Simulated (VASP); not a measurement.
# MgSnP4 (P1) in VASP: single point with PBE

Aim: the single point of MgSnP4 with PBE.

All numbers are computed with VASP 6.6.1; they aren't measurements. Logs are shortened: lines on timing, memory, paths and dates and some standing lists are left out, and cuts for length are marked.

## 1. The cell of the first run

The typed cell holds 6 atoms: a = 4.154 Å, b = 5.889 Å, c = 5.841 Å, α = 87.67°, β = 110.58°, γ = 70.11°.

## 2. Single point, PBE

INCAR reads:

```
SYSTEM = MgSnP4
PREC     = Accurate       ! precision mode
ENCUT    = 520            ! plane-wave cutoff, eV
EDIFF    = 1E-6           ! SCF threshold, eV
ISMEAR   = -1             ! smearing method
SIGMA    = 0.1            ! smearing width, eV
LREAL    = .FALSE.        ! projectors in reciprocal space
LASPH    = .TRUE.         ! aspherical terms in the spheres
NELM     = 120            ! most SCF steps
ALGO     = Normal         ! electronic algorithm
ISIF     = 2              ! what is computed and relaxed
LWAVE    = .FALSE.        ! write WAVECAR
LCHARG   = .FALSE.        ! write CHGCAR
GGA      = PE             ! functional
NBANDS   = 27             ! bands
GGA_COMPAT= .FALSE.
```

KPOINTS reads:

```
Automatic mesh
0
Gamma
  5 4 4
  0 0.5 0.5
```

POSCAR reads:

```
MgSnP4
1.0
   -0.0121400000      0.0281920000      4.1534680000
    4.2472180000     -3.5326160000      2.0399220000
    4.2137120000      3.4784330000     -2.0648260000
Mg Sn P
1 1 4
Direct
    0.9900620000      0.9949620000      0.9894730000
    0.9955140000      0.5028250000      0.4971910000
    0.0072810000      0.7239910000      0.7578240000
    0.0236030000      0.2539030000      0.2686790000
    0.4753620000      0.4719680000      0.5068190000
    0.7175110000      0.7855560000      0.2176950000
```

Potentials or basis: VASP PAW PBE potentials, release 64 (Mg, Sn_d, P).

Command:

```
> cat potpaw_PBE.64/Mg/POTCAR potpaw_PBE.64/Sn_d/POTCAR potpaw_PBE.64/P/POTCAR > POTCAR
> mpirun -np 1 vasp_std > vasp.out
```

OUTCAR:

```text
SYSTEM = MgSnP4
   PREC = Accurate
   ENCUT = 520
   EDIFF = 1E-6
   ISMEAR = -1
   LREAL = .FALSE.
   LASPH = .TRUE.
   NELM = 120
   ISIF = 2
   GGA = PE

 ion  position               nearest neighbor table
   1  0.990  0.995  0.989-   3 2.13   4 2.28   6 2.54   6 2.63
   2  0.996  0.503  0.497-   5 1.92   6 1.98   4 2.02   3 2.04   5 2.25
   3  0.007  0.724  0.758-   2 2.04   1 2.13   5 2.89   6 2.91
   4  0.024  0.254  0.269-   2 2.02   1 2.28   5 2.66   6 2.91
   5  0.475  0.472  0.507-   2 1.92   2 2.25   4 2.66   6 2.87   3 2.89
   6  0.718  0.786  0.218-   2 1.98   1 2.54   1 2.63   5 2.87   4 2.91   3 2.91

  LATTYP: Found a triclinic cell.
 ALAT       =     5.8410933364
 B/A-ratio  =     1.4485541752
 C/A-ratio  =     0.7110965668
 COS(alpha) =     0.0059094292
 COS(beta)  =     0.3515567630
 COS(gamma) =     0.7186000264

  Lattice vectors:

 A1 = (   4.2137120000,   3.4784330000,  -2.0648260000)
 A2 = (   8.4609300000,  -0.0541830000,  -0.0249040000)
 A3 = (   0.0121400000,  -0.0281920000,  -4.1534680000)

Analysis of symmetry for initial positions (statically):
=====================================================================
 Subroutine PRICEL returns:
 Original cell was already a primitive cell.

 Routine SETGRP: Setting up the symmetry group for a
 triclinic supercell.

 Subroutine GETGRP returns: Found  1 space group operations
 (whereof  1 operations were pure point group operations)
 out of a pool of  2 trial point group operations.

The static configuration has the point symmetry C_1 .

Analysis of symmetry for dynamics (positions and initial velocities):
=====================================================================
 Subroutine PRICEL returns:
 Original cell was already a primitive cell.

 Routine SETGRP: Setting up the symmetry group for a
 triclinic supercell.

 Subroutine GETGRP returns: Found  1 space group operations
 (whereof  1 operations were pure point group operations)
 out of a pool of  2 trial point group operations.

The dynamic configuration has the point symmetry C_1 .

 Subroutine INISYM returns: Found  1 space group operations
 (whereof  1 operations are pure point group operations),
 and found     1 'primitive' translations

----------------------------------------------------------------------------------------

                                     Primitive cell

  volume of cell :     123.6752

  direct lattice vectors                    reciprocal lattice vectors
    -0.012140000  0.028192000  4.153468000     0.001605053  0.140411376  0.239814297
     4.247218000 -3.532616000  2.039922000     0.117289218 -0.141309219  0.001301968
     4.213712000  3.478433000 -2.064826000     0.119103205  0.142837397 -0.000621399

  length of vectors
     4.153581418  5.888931848  5.841093336     0.277900751  0.183648445  0.185979788

  position of ions in fractional coordinates (direct lattice)
     0.990062000  0.994962000  0.989473000
     0.995514000  0.502825000  0.497191000
     0.007281000  0.723991000  0.757824000
     0.023603000  0.253903000  0.268679000
     0.475362000  0.471968000  0.506819000
     0.717511000  0.785556000  0.217695000

  ion indices of the primitive-cell ions
   primitive index   ion index
                 1           1
                 2           2
                 3           3
                 4           4
                 5           5
                 6           6

----------------------------------------------------------------------------------------

 KPOINTS: Automatic mesh

Automatic generation of k-mesh.
 Grid dimensions read from file:
 generate k-points for:    5    4    4

 Generating k-lattice:

  Cartesian coordinates                     Fractional coordinates (reciprocal lattice)
     0.000321011  0.028082275  0.047962859     0.200000000  0.000000000  0.000000000
     0.029322305 -0.035327305  0.000325492    -0.000000000  0.250000000 -0.000000000
     0.029775801  0.035709349 -0.000155350    -0.000000000  0.000000000  0.250000000

  Length of vectors
     0.055580150  0.045912111  0.046494947

  Shift w.r.t. Gamma in fractional coordinates (k-lattice)
     0.000000000  0.500000000  0.500000000

 Subroutine IBZKPT returns following result:
 ===========================================

 Found     40 irreducible k-points:

 Following reciprocal coordinates:
            Coordinates               Weight
 -0.000000  0.125000  0.125000      2.000000
  0.200000  0.125000  0.125000      2.000000
  0.400000  0.125000  0.125000      2.000000
 -0.400000  0.125000  0.125000      2.000000
 -0.200000  0.125000  0.125000      2.000000
  0.000000  0.375000  0.125000      2.000000
[... 16 lines left out ...]
  0.400000  0.125000  0.375000      2.000000
 -0.400000  0.125000  0.375000      2.000000
 [... further k-points ...]
   k-points           NKPTS =     40   k-points in BZ     NKDIM =     40   number of bands    NBANDS=     27
   number of dos      NEDOS =    301   number of ions     NIONS =      6
   total plane-waves  NPLWV =  73728
   dimension x,y,z NGX =    32 NGY =   48 NGZ =   48
   dimension x,y,z NGXF=    64 NGYF=   96 NGZF=   96
   ions per type =               1   1   4
   NGX,Y,Z   is equivalent  to a cutoff of  12.81, 13.55, 13.66 a.u.
   NGXF,Y,Z  is equivalent  to a cutoff of  25.62, 27.10, 27.32 a.u.
 SYSTEM =  MgSnP4
   PREC   = accura    normal or accurate (medium, high low for compatibility)
   ISTART =      0    job   : 0-new  1-cont  2-samecut
   ICHARG =      2    charge: 1-file 2-atom 10-const
   ISPIN  =      1    spin polarized calculation?
   LNONCOLLINEAR =      F non collinear calculations
   LSORBIT =      F    spin-orbit coupling
   LASPH  =      T    aspherical Exc in radial PAW
   ENCUT  =  520.0 eV  38.22 Ry    6.18 a.u.   7.72 10.95 10.86*2*pi/ulx,y,z
   NELM   =    120;   NELMIN=  2; NELMDL= -5     # of ELM steps
   EDIFF  = 0.1E-05   stopping-criterion for ELM
   LREAL  =      F    real-space projection
   EDIFFG = 0.1E-04   stopping-criterion for IOM
   NSW    =      0    number of steps for IOM
   IBRION =     -1    ionic relax: 0-MD 1-quasi-New 2-CG
   NFREE  =      0    steps in history (QN), initial steepest desc. (CG)
   ISIF   =      2    stress and relaxation
   ISYM   =      2    0-nonsym 1-usesym 2-fastsym
   POTIM  = 0.5000    time-step for ionic-motion
   TEBEG  =    0.0;   TEEND  =   0.0 temperature during run
   PSTRESS=    0.0 pullay stress
   NELECT =      36.0000    total number of electrons
   NUPDOWN=      -1.0000    fix difference up-down
   EMIN   =  10.00;   EMAX   =-10.00  energy-range for DOS
   EFERMI =   0.00;   METHOD = LEGACY
   ISMEAR =    -1;   SIGMA  =   0.10  broadening in eV -4-tet -1-fermi 0-gaus
   EFERMI_NEDOS =   21; number of points for ismear=-14 and -15
   IALGO  =     38    algorithm
   IMIX   =      4    mixing-type and parameters
     AMIX     =   0.40;   BMIX     =  1.00
     AMIX_MAG =   1.60;   BMIX_MAG =  1.00
  volume/ion in A,a.u.               =      20.61       139.10
  Fermi-wavevector in a.u.,A,eV,Ry     =   1.084963  2.050282 16.016013  1.177144
  Thomas-Fermi vector in A             =   2.221065
   LORBIT       =      0    0 simple, 1 ext, 2 COOP (PROOUT), +10 PAW based schemes
   GGA     = PE    functional components
   LHFCALC =     F    Hartree Fock is set to
   AEXX    =    0.0000 exact exchange contribution
   IVDW    =     0    specifies the selected vdW correction
   LEPSILON=     F    determine dielectric tensor
   LRPA    =     F    only Hartree local field effects (RPA)
 non-spin polarized calculation
  energy-cutoff  :      520.00
  volume of cell :      123.68
 maximum number of plane-waves:      3347
   NGX = 15   NGY = 21   NGZ = 21

 number of electron      35.9999999 magnetization

 Free energy of the ion-electron system (eV)
  ---------------------------------------------------
  ext. energy  EPLUGINS =         0.00000000
  ---------------------------------------------------
  free energy    TOTEN  =        -9.17929651 eV

  energy without entropy =       -9.06584064  energy(sigma->0) =       -9.12256858

 E-fermi :   5.6275     XC(G=0):  -9.4465

 val. band max:        5.6111936200   @ k =  -0.2000   0.1250   0.3750
 cond. band min:       5.6315287083   @ k =  -0.0000  -0.1250   0.3750
 fundamental gap:      0.0203350883
 Fermi energy:         5.6274827104

 k-point     1 :      -0.0000    0.1250    0.1250
  band No.  band energies     occupation
      1     -18.4340      2.00000
      2     -18.1236      2.00000
      3     -17.5902      2.00000
      4     -17.5303      2.00000
      5     -17.4530      2.00000
      6     -10.2105      2.00000
[... 19 lines left out ...]
     26      11.4391      0.00000
     27      12.8005      0.00000

 k-point     2 :       0.2000    0.1250    0.1250
  band No.  band energies     occupation
      1     -18.4053      2.00000
      2     -18.1172      2.00000
      3     -17.5945      2.00000
      4     -17.5340      2.00000
      5     -17.4531      2.00000
      6      -9.9541      2.00000
[... 19 lines left out ...]
     26      11.8285      0.00000
     27      12.3081      0.00000

 k-point     3 :       0.4000    0.1250    0.1250
  band No.  band energies     occupation
      1     -18.3613      2.00000
      2     -18.1039      2.00000
      3     -17.6014      2.00000
      4     -17.5400      2.00000
      5     -17.4533      2.00000
      6      -9.3531      2.00000
[... 19 lines left out ...]
     26      12.0809      0.00000
     27      12.5967      0.00000

 k-point     4 :      -0.4000    0.1250    0.1250
  band No.  band energies     occupation
      1     -18.3613      2.00000
      2     -18.1039      2.00000
      3     -17.6013      2.00000
      4     -17.5399      2.00000
      5     -17.4534      2.00000
      6      -9.3529      2.00000
[... 19 lines left out ...]
     26      12.0039      0.00000
     27      12.4176      0.00000

 k-point     5 :      -0.2000    0.1250    0.1250
  band No.  band energies     occupation
      1     -18.4053      2.00000
      2     -18.1172      2.00000
      3     -17.5944      2.00000
      4     -17.5339      2.00000
      5     -17.4533      2.00000
      6      -9.9547      2.00000
[... 19 lines left out ...]
     26      11.7239      0.00000
     27      12.3199      0.00000

 k-point     6 :       0.0000    0.3750    0.1250
  band No.  band energies     occupation
      1     -18.4340      2.00000
      2     -18.1239      2.00000
      3     -17.5901      2.00000
      4     -17.5302      2.00000
      5     -17.4528      2.00000
      6     -10.1400      2.00000
[... 444 lines left out ...]
      1     -18.4340      2.00000
      2     -18.1239      2.00000
      3     -17.5901      2.00000
      4     -17.5302      2.00000
      5     -17.4527      2.00000
      6     -10.1371      2.00000
[... 19 lines left out ...]
     26      11.1659      0.00000
     27      12.0544      0.00000

 k-point    22 :       0.2000    0.1250    0.3750
  band No.  band energies     occupation
      1     -18.4052      2.00000
      2     -18.1174      2.00000
      3     -17.5944      2.00000
      4     -17.5339      2.00000
      5     -17.4529      2.00000
      6      -9.8952      2.00000
[... 19 lines left out ...]
     26      11.7602      0.00000
     27      12.1572      0.00000

 k-point    23 :       0.4000    0.1250    0.3750
  band No.  band energies     occupation
      1     -18.3612      2.00000
      2     -18.1040      2.00000
      3     -17.6014      2.00000
      4     -17.5399      2.00000
      5     -17.4533      2.00000
      6      -9.3375      2.00000
[... 19 lines left out ...]
     26      11.8704      0.00000
     27      12.5992      0.00000

 k-point    24 :      -0.4000    0.1250    0.3750
  band No.  band energies     occupation
      1     -18.3612      2.00000
      2     -18.1040      2.00000
      3     -17.6014      2.00000
      4     -17.5398      2.00000
      5     -17.4534      2.00000
      6      -9.3406      2.00000
[... 19 lines left out ...]
     26      11.5060      0.00000
     27      12.4419      0.00000

 [... further k-points ...]

------------------------ aborting loop because EDIFF is reached ----------------------------------------

  FORCE on cell =-STRESS in cart. coord.  units (eV):
  Direction    XX          YY          ZZ          XY          YZ          ZX
  --------------------------------------------------------------------------------------
  -------------------------------------------------------------------------------------
  Total       54.3820726     27.9068880     47.5101050     -0.9478971      2.0928527     -4.3781149
  in kB      704.5042074    361.5257576    615.4798312    -12.2797362     27.1123081    -56.7172277
  external PRESSURE =     560.5032654 kB  Pullay stress =       0.0000000 kB

 VOLUME and BASIS-vectors are now :
 -----------------------------------------------------------------------------
  energy-cutoff  :      520.00
  volume of cell :      123.68
      direct lattice vectors                 reciprocal lattice vectors
    -0.012140000  0.028192000  4.153468000     0.001605053  0.140411376  0.239814297
     4.247218000 -3.532616000  2.039922000     0.117289218 -0.141309219  0.001301968
     4.213712000  3.478433000 -2.064826000     0.119103205  0.142837397 -0.000621399

 POSITION                                       TOTAL-FORCE (eV/Angst)
 -----------------------------------------------------------------------------------
      8.38316     -0.04509      4.09875         1.772707     -0.637156      0.141723
      4.21854     -0.01878      4.13395         2.050610     11.087386    -12.743586
      6.26811      0.07866     -0.05765         6.886931      0.870705     -0.608807
      2.21023      0.03831      0.06120        -9.264845      0.595309      1.173351
      4.13437      0.10906      1.89069        -1.712719      2.879153     12.358446
      4.24502     -1.99760      4.13313         0.267316    -14.795397     -0.321127
 -----------------------------------------------------------------------------------
    total drift:                               -0.000211      0.000710      0.000344

  FREE ENERGIE OF THE ION-ELECTRON SYSTEM (eV)
  ---------------------------------------------------
  free  energy   TOTEN  =        -9.1792965143 eV

  energy  without entropy=       -9.0658406430  energy(sigma->0) =       -9.12256858
```

Run time: 3.8 min. Hardware: 1 thread of Intel Xeon 8259CL, shared host; peak memory 0.33 GiB.

Results:

- Free energy: -9.1793 eV
- Pressure: 56.1 GPa
- Largest force: 17.016 eV/Å
- Band gap on the k mesh: zero (bands 18 and 19 overlap by 0.48 eV)

Forces on the atoms (eV/Å):
```
Mg    1.773  -0.637   0.142
Sn    2.051  11.087 -12.744
P     6.887   0.871  -0.609
P    -9.265   0.595   1.173
P    -1.713   2.879  12.358
P     0.267 -14.795  -0.321
```

Levels at points of the mesh, in eV from the Fermi level:
```csv
k point,band 14,band 15,band 16,band 17,band 18,band 19,band 20,band 21,band 22,band 23
"(0.00, 0.12, 0.12)",-3.15,-1.90,-1.21,-0.95,-0.34,0.70,0.85,1.47,1.76,3.56
```

Caveat: the stress differs along the axes, from 36 to 70 GPa; spin-orbit coupling is left out, which moves the levels of the heavy elements; forces of over 1 eV/Å act on the atoms, so gaps and moduli don't describe the material at rest.

The gap in the log of VASP goes by the Fermi energy; the results here count the filled bands.